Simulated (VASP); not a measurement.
# AlRu (Amm2) in VASP: notebook

AlRu is run at these levels: r2SCAN; tasks: single point.

Everything below comes from runs of VASP 6.6.1. Logs are shortened: lines on timing, memory, paths and dates and some standing lists are left out, and cuts for length are marked.

**1. The cell of the first run**

Symmetry: Amm2, No. 38, orthorhombic system. The conventional cell has a = 2.992 Å, b = 4.231 Å, c = 4.231 Å, α = 90.00°, β = 90.00°, γ = 90.00°. Within 2.8 Å of Al (site symmetry mm2) lie 6 Ru at 2.13 to 2.66 Å. Within 2.8 Å of Ru (site symmetry mm2) lie 6 Al at 2.13 to 2.66 Å.

**2. Single point, r2SCAN (atom 1 (Al) moved by (-0.600, +0.000) A along [1 1 0] and z)**

Contents of POSCAR:

```
AlRu
1.0
    2.9916000000      0.0000000000      0.0000000000
    0.0000000000      2.9916000000      0.0000000000
    0.0000000000      0.0000000000      2.9916000000
Al Ru
1 1
Direct
   -0.1418184479     -0.1418184479      0.0000000000
    0.5000000000      0.5000000000      0.5000000000
```

Contents of INCAR.step1:

```
PREC = Accurate
ENCUT = 520
ISMEAR = 0
SIGMA = 0.15
LREAL = F
LASPH = T
NELM = 60
NBANDS = 16
GGA = PE
ALGO = Normal
EDIFF = 1E-4
LWAVE = T
LCHARG = F
```

Contents of INCAR.step2:

```
PREC = Accurate
ENCUT = 520
EDIFF = 1E-6
ISMEAR = 0
SIGMA = 0.15
LREAL = F
LASPH = T
NELM = 60
ALGO = Normal
ISIF = 2
LWAVE = F
LCHARG = T
METAGGA = R2SCAN
LMIXTAU = T
LELF = T
LVHAR = T
NBANDS = 16
ISTART = 1
```

Contents of KPOINTS:

```
regular mesh
0
Gamma
  16 16 16
```

Potentials or basis: VASP PAW PBE potentials, release 64 (Al, Ru_pv).

Command:

```bash
> cat potpaw_PBE.64/Al/POTCAR potpaw_PBE.64/Ru_pv/POTCAR > POTCAR
> cp INCAR.step1 INCAR
> mpirun -np 1 vasp_std > vasp.out
> cp INCAR.step2 INCAR
> mpirun -np 1 vasp_std > vasp.out
```

OUTCAR:

```text
PREC = Accurate
   ENCUT = 520
   EDIFF = 1E-6
   ISMEAR = 0
   LREAL = F
   LASPH = T
   NELM = 60
   ISIF = 2
   METAGGA = R2SCAN
   ISTART = 1

 ion  position               nearest neighbor table
   1  0.858  0.858  0.000-   2 2.13   2 2.13   2 2.66   2 2.66   2 2.66   2 2.66   2 3.10   2 3.10

   2  0.500  0.500  0.500-   1 2.13   1 2.13   1 2.66   1 2.66   1 2.66   1 2.66   1 3.10   1 3.10

  LATTYP: Found a simple cubic cell.
 ALAT       =     2.9916000000

  Lattice vectors:

 A1 = (   2.9916000000,   0.0000000000,   0.0000000000)
 A2 = (   0.0000000000,   2.9916000000,   0.0000000000)
 A3 = (   0.0000000000,   0.0000000000,   2.9916000000)

Analysis of symmetry for initial positions (statically):
=====================================================================
 Subroutine PRICEL returns:
 Original cell was already a primitive cell.

 Routine SETGRP: Setting up the symmetry group for a
 simple cubic supercell.

 Subroutine GETGRP returns: Found  4 space group operations
 (whereof  4 operations were pure point group operations)
 out of a pool of 48 trial point group operations.

The static configuration has the point symmetry C_2v.

Analysis of symmetry for dynamics (positions and initial velocities):
=====================================================================
 Subroutine PRICEL returns:
 Original cell was already a primitive cell.

 Routine SETGRP: Setting up the symmetry group for a
 simple cubic supercell.

 Subroutine GETGRP returns: Found  4 space group operations
 (whereof  4 operations were pure point group operations)
 out of a pool of 48 trial point group operations.

The dynamic configuration has the point symmetry C_2v.

 Subroutine INISYM returns: Found  4 space group operations
 (whereof  4 operations are pure point group operations),
 and found     1 'primitive' translations

----------------------------------------------------------------------------------------

                                     Primitive cell

  volume of cell :      26.7738

  direct lattice vectors                    reciprocal lattice vectors
     2.991600000  0.000000000  0.000000000     0.334269287  0.000000000  0.000000000
     0.000000000  2.991600000  0.000000000     0.000000000  0.334269287  0.000000000
     0.000000000  0.000000000  2.991600000     0.000000000  0.000000000  0.334269287

  length of vectors
     2.991600000  2.991600000  2.991600000     0.334269287  0.334269287  0.334269287

  position of ions in fractional coordinates (direct lattice)
     0.858181552  0.858181552  0.000000000
     0.500000000  0.500000000  0.500000000

  ion indices of the primitive-cell ions
   primitive index   ion index
                 1           1
                 2           2

----------------------------------------------------------------------------------------

 KPOINTS: regular mesh

Automatic generation of k-mesh.
 Grid dimensions read from file:
 generate k-points for:   16   16   16

 Generating k-lattice:

  Cartesian coordinates                     Fractional coordinates (reciprocal lattice)
     0.020891830  0.000000000  0.000000000     0.062500000  0.000000000  0.000000000
     0.000000000  0.020891830  0.000000000     0.000000000  0.062500000  0.000000000
     0.000000000  0.000000000  0.020891830     0.000000000  0.000000000  0.062500000

  Length of vectors
     0.020891830  0.020891830  0.020891830

  Shift w.r.t. Gamma in fractional coordinates (k-lattice)
     0.000000000  0.000000000  0.000000000

 Subroutine IBZKPT returns following result:
 ===========================================

 Found    657 irreducible k-points:

 Following reciprocal coordinates:
            Coordinates               Weight
  0.000000  0.000000  0.000000      1.000000
  0.062500  0.000000  0.000000      4.000000
  0.000000  0.000000  0.062500      2.000000
  0.125000  0.000000  0.000000      4.000000
  0.000000  0.000000  0.125000      2.000000
  0.187500  0.000000  0.000000      4.000000
[... 16 lines left out ...]
  0.062500  0.000000  0.125000      8.000000
 -0.062500  0.125000  0.000000      4.000000
 [... further k-points ...]
   k-points           NKPTS =    657   k-points in BZ     NKDIM =    657   number of bands    NBANDS=     16
   number of dos      NEDOS =    301   number of ions     NIONS =      2
   total plane-waves  NPLWV =  13824
   dimension x,y,z NGX =    24 NGY =   24 NGZ =   24
   dimension x,y,z NGXF=    48 NGYF=   48 NGZF=   48
   ions per type =               1   1
   NGX,Y,Z   is equivalent  to a cutoff of  13.34, 13.34, 13.34 a.u.
   NGXF,Y,Z  is equivalent  to a cutoff of  26.67, 26.67, 26.67 a.u.
 SYSTEM =  unknown system
   PREC   = accura    normal or accurate (medium, high low for compatibility)
   ISTART =      1    job   : 0-new  1-cont  2-samecut
   ICHARG =      0    charge: 1-file 2-atom 10-const
   ISPIN  =      1    spin polarized calculation?
   LNONCOLLINEAR =      F non collinear calculations
   LSORBIT =      F    spin-orbit coupling
   LASPH  =      T    aspherical Exc in radial PAW
   ENCUT  =  520.0 eV  38.22 Ry    6.18 a.u.   5.56  5.56  5.56*2*pi/ulx,y,z
   NELM   =     60;   NELMIN=  2; NELMDL=  0     # of ELM steps
   EDIFF  = 0.1E-05   stopping-criterion for ELM
   LREAL  =      F    real-space projection
   EDIFFG = 0.1E-04   stopping-criterion for IOM
   NSW    =      0    number of steps for IOM
   IBRION =     -1    ionic relax: 0-MD 1-quasi-New 2-CG
   NFREE  =      0    steps in history (QN), initial steepest desc. (CG)
   ISIF   =      2    stress and relaxation
   ISYM   =      2    0-nonsym 1-usesym 2-fastsym
   POTIM  = 0.5000    time-step for ionic-motion
   TEBEG  =    0.0;   TEEND  =   0.0 temperature during run
   PSTRESS=    0.0 pullay stress
   NELECT =      17.0000    total number of electrons
   NUPDOWN=      -1.0000    fix difference up-down
   EMIN   =  10.00;   EMAX   =-10.00  energy-range for DOS
   EFERMI =   0.00;   METHOD = LEGACY
   ISMEAR =     0;   SIGMA  =   0.15  broadening in eV -4-tet -1-fermi 0-gaus
   EFERMI_NEDOS =   21; number of points for ismear=-14 and -15
   IALGO  =     38    algorithm
   IMIX   =      4    mixing-type and parameters
     AMIX     =   0.40;   BMIX     =  1.00
     AMIX_MAG =   1.60;   BMIX_MAG =  1.00
  volume/ion in A,a.u.               =      13.39        90.34
  Fermi-wavevector in a.u.,A,eV,Ry     =   1.407087  2.659009 26.938090  1.979894
  Thomas-Fermi vector in A             =   2.529382
   LORBIT       =      0    0 simple, 1 ext, 2 COOP (PROOUT), +10 PAW based schemes
   METAGGA = R2SCAN    functional components
   LHFCALC =     F    Hartree Fock is set to
   AEXX    =    0.0000 exact exchange contribution
   IVDW    =     0    specifies the selected vdW correction
   LEPSILON=     F    determine dielectric tensor
   LRPA    =     F    only Hartree local field effects (RPA)
 non-spin polarized calculation
 Gauss-broadening in eV      SIGMA  =   0.15
  energy-cutoff  :      520.00
  volume of cell :       26.77
 maximum number of plane-waves:       739
 NGX is ok and might be reduce to    24

 number of electron      16.9999995 magnetization

 Free energy of the ion-electron system (eV)
  ---------------------------------------------------
  ext. energy  EPLUGINS =         0.00000000
  ---------------------------------------------------
  free energy    TOTEN  =       -31.85081707 eV

  energy without entropy =      -31.83211911  energy(sigma->0) =      -31.84146809

 E-fermi :  10.4020     XC(G=0): -13.4674

 val. band max:       10.4005874860   @ k =   0.3750   0.0625   0.0625
 cond. band min:      10.4048645267   @ k =   0.1875   0.0625   0.0625
 fundamental gap:      0.0042770407
 Fermi energy:        10.4019739648

 k-point     1 :       0.0000    0.0000    0.0000
  band No.  band energies     occupation
      1     -32.6014      2.00000
      2     -32.5981      2.00000
      3     -32.4535      2.00000
      4       0.5570      2.00000
      5       6.3512      2.00000
      6       6.5880      2.00000
[... 8 lines left out ...]
     15      22.6803      0.00000
     16      25.3298      0.00000

 k-point     2 :       0.0625    0.0000    0.0000
  band No.  band energies     occupation
      1     -32.6025      2.00000
      2     -32.6007      2.00000
      3     -32.4575      2.00000
      4       0.6352      2.00000
      5       6.3754      2.00000
      6       6.6201      2.00000
[... 8 lines left out ...]
     15      22.9442      0.00000
     16      25.5116      0.00000

 k-point     3 :       0.0000    0.0000    0.0625
  band No.  band energies     occupation
      1     -32.6111      2.00000
      2     -32.5973      2.00000
      3     -32.4527      2.00000
      4       0.6396      2.00000
      5       6.3912      2.00000
      6       6.6132      2.00000
[... 8 lines left out ...]
     15      22.7719      0.00000
     16      25.6719      0.00000

 k-point     4 :       0.1250    0.0000    0.0000
  band No.  band energies     occupation
      1     -32.6166      2.00000
      2     -32.5985      2.00000
      3     -32.4670      2.00000
      4       0.8667      2.00000
      5       6.4423      2.00000
      6       6.7047      2.00000
[... 8 lines left out ...]
     15      23.5006      0.00000
     16      26.1880      0.00000
[... 324 lines left out ...]
 k-point    22 :       0.0000    0.1250    0.0625
  band No.  band energies     occupation
      1     -32.6161      2.00000
      2     -32.6077      2.00000
      3     -32.4661      2.00000
      4       0.9475      2.00000
      5       6.4867      2.00000
      6       6.7291      2.00000
[... 8 lines left out ...]
     15      23.6417      0.00000
     16      26.2980      0.00000

 k-point    23 :       0.0625    0.0000    0.1250
  band No.  band energies     occupation
      1     -32.6373      2.00000
      2     -32.5994      2.00000
      3     -32.4542      2.00000
      4       0.9603      2.00000
      5       6.5246      2.00000
      6       6.7181      2.00000
[... 8 lines left out ...]
     15      23.2054      0.00000
     16      26.6509      0.00000

 k-point    24 :      -0.0625    0.1250    0.0000
  band No.  band energies     occupation
      1     -32.6189      2.00000
      2     -32.5977      2.00000
      3     -32.4728      2.00000
      4       0.9420      2.00000
      5       6.4518      2.00000
      6       6.7501      2.00000
[... 8 lines left out ...]
     15      23.4641      0.00000
     16      26.2954      0.00000

 [... further k-points ...]

------------------------ aborting loop because EDIFF is reached ----------------------------------------

  FORCE on cell =-STRESS in cart. coord.  units (eV):
  Direction    XX          YY          ZZ          XY          YZ          ZX
  --------------------------------------------------------------------------------------
  -------------------------------------------------------------------------------------
  Total        3.2820779      3.2820779      7.5082235      4.2916091      0.0000000      0.0000000
  in kB      196.4033527    196.4033527    449.3008075    256.8148684      0.0000000      0.0000000
  external PRESSURE =     280.7025043 kB  Pullay stress =       0.0000000 kB

 VOLUME and BASIS-vectors are now :
 -----------------------------------------------------------------------------
  energy-cutoff  :      520.00
  volume of cell :       26.77
      direct lattice vectors                 reciprocal lattice vectors
     2.991600000  0.000000000  0.000000000     0.334269287  0.000000000  0.000000000
     0.000000000  2.991600000  0.000000000     0.000000000  0.334269287  0.000000000
     0.000000000  0.000000000  2.991600000     0.000000000  0.000000000  0.334269287

 POSITION                                       TOTAL-FORCE (eV/Angst)
 -----------------------------------------------------------------------------------
      2.56734      2.56734      0.00000         4.939186      4.939186      0.000000
      1.49580      1.49580      1.49580        -4.939186     -4.939186      0.000000
 -----------------------------------------------------------------------------------
    total drift:                                0.000023      0.000023     -0.000000

  FREE ENERGIE OF THE ION-ELECTRON SYSTEM (eV)
  ---------------------------------------------------
  free  energy   TOTEN  =       -31.8508170693 eV

  energy  without entropy=      -31.8321191064  energy(sigma->0) =      -31.84146809
```

Wall time 3.5 min (1 thread of Intel Xeon 6975P-C (Granite Rapids), shared host); peak memory 0.37 GiB.

Results:

```yaml
Free_energy: -31.8508 eV
Pressure: 28.1 GPa
Largest_force: 6.985 eV/Å
Band_gap_on_the_k_mesh: zero (an odd number of electrons rules out a gap without spin polarisation)
```

Forces on the atoms (eV/Å):
```
Al   4.939  4.939  0.000
Ru  -4.939 -4.939  0.000
```

Caveat: the cell differs from its parent crystal (atom 1 (Al) moved by (-0.600, +0.000) A along [1 1 0] and z); the stress differs along the axes, from 20 to 45 GPa; the PAW data sets were made with another functional, which shifts forces and pressure a little.

**3. Single point, r2SCAN (atom 1 (Al) moved by (-0.300, +0.000) A along [1 1 0] and z)**

Edit POSCAR of step 2 so:

```diff
@@ -8,3 +8,3 @@
 Direct
-   -0.1418184479     -0.1418184479      0.0000000000
+   -0.0709092239     -0.0709092239      0.0000000000
     0.5000000000      0.5000000000      0.5000000000
```

Contents of INCAR.step1:

```
SYSTEM = AlRu
ALGO     = Normal         ! electronic algorithm
EDIFF    = 1E-4           ! SCF threshold, eV
ENCUT    = 520            ! plane-wave cutoff, eV
GGA      = PE             ! functional
ISMEAR   = 0              ! smearing method
LASPH    = .TRUE.         ! aspherical terms in the spheres
LCHARG   = .FALSE.        ! write CHGCAR
LREAL    = .FALSE.        ! projectors in reciprocal space
LWAVE    = .TRUE.         ! write WAVECAR
NBANDS   = 16             ! bands
NELM     = 80             ! most SCF steps
PREC     = Accurate       ! precision mode
SIGMA    = 0.15           ! smearing width, eV
```

Contents of INCAR.step2:

```
SYSTEM = AlRu
ALGO     = Normal         ! electronic algorithm
EDIFF    = 1E-7           ! SCF threshold, eV
ENCUT    = 520            ! plane-wave cutoff, eV
ISIF     = 2              ! what is computed and relaxed
ISMEAR   = 0              ! smearing method
ISTART   = 1            
LASPH    = .TRUE.         ! aspherical terms in the spheres
LCHARG   = .FALSE.        ! write CHGCAR
LMIXTAU  = .TRUE.       
LREAL    = .FALSE.        ! projectors in reciprocal space
LWAVE    = .FALSE.        ! write WAVECAR
METAGGA  = R2SCAN         ! meta-GGA
NBANDS   = 16             ! bands
NELM     = 80             ! most SCF steps
PREC     = Accurate       ! precision mode
SIGMA    = 0.15           ! smearing width, eV
```

Contents of KPOINTS:

```
k-points
0
G
  16 16 16
  0 0 0
```

Potentials or basis: VASP PAW PBE potentials, release 64 (Al, Ru_pv).

Command:

```bash
> cat potpaw_PBE.64/Al/POTCAR potpaw_PBE.64/Ru_pv/POTCAR > POTCAR
> cp INCAR.step1 INCAR
> mpirun -np 1 vasp_std > vasp.out
> cp INCAR.step2 INCAR
> mpirun -np 1 vasp_std > vasp.out
```

Run time: 4.3 min. Hardware: 1 thread of Intel Xeon 6975P-C (Granite Rapids), shared host; peak memory 0.37 GiB.

The run converged. Its results:

| Item | Value |
| --- | --- |
| Free energy | -33.2388 eV |
| Pressure | 5.3 GPa |
| Largest force | 2.663 eV/Å |
| Band gap on the k mesh | zero (an odd number of electrons rules out a gap without spin polarisation) |

Forces in eV/Å, atoms in the order of the input:
```
Al   1.883  1.883  0.000
Ru  -1.883 -1.883  0.000
```

Stress tensor (GPa, compression positive):
```
3.93 6.81 0.00
6.81 3.93 0.00
0.00 0.00 8.07
```

Levels at points of the mesh, in eV from the Fermi level:
| k point | band 6 | band 7 | band 8 | band 9 | band 10 | band 11 | band 12 | band 13 |
| --- | --- | --- | --- | --- | --- | --- | --- | --- |
| (0.00, 0.00, 0.00) | -3.72 | -0.02 | 0.17 | 0.23 | 6.54 | 6.67 | 6.88 | 10.51 |
| (0.50, 0.00, 0.00) | -2.92 | -1.75 | -1.62 | 0.34 | 2.55 | 7.96 | 10.51 | 11.67 |
| (0.00, 0.00, 0.50) | -2.88 | -1.76 | -1.70 | 0.40 | 2.47 | 7.83 | 10.51 | 12.00 |
| (0.50, 0.50, 0.00) | -1.44 | -1.42 | -1.23 | -1.12 | 1.71 | 5.72 | 6.63 | 10.51 |
| (0.00, 0.50, 0.50) | -1.76 | -1.63 | -0.92 | -0.79 | 1.71 | 5.65 | 6.51 | 10.51 |
| (0.50, 0.50, 0.50) | -4.82 | 1.81 | 1.82 | 3.00 | 4.29 | 4.36 | 4.42 | 9.04 |

Caveat: the cell differs from its parent crystal (atom 1 (Al) moved by (-0.300, +0.000) A along [1 1 0] and z); the cell stands under pressure; the PAW data sets were made with another functional, which shifts forces and pressure a little.
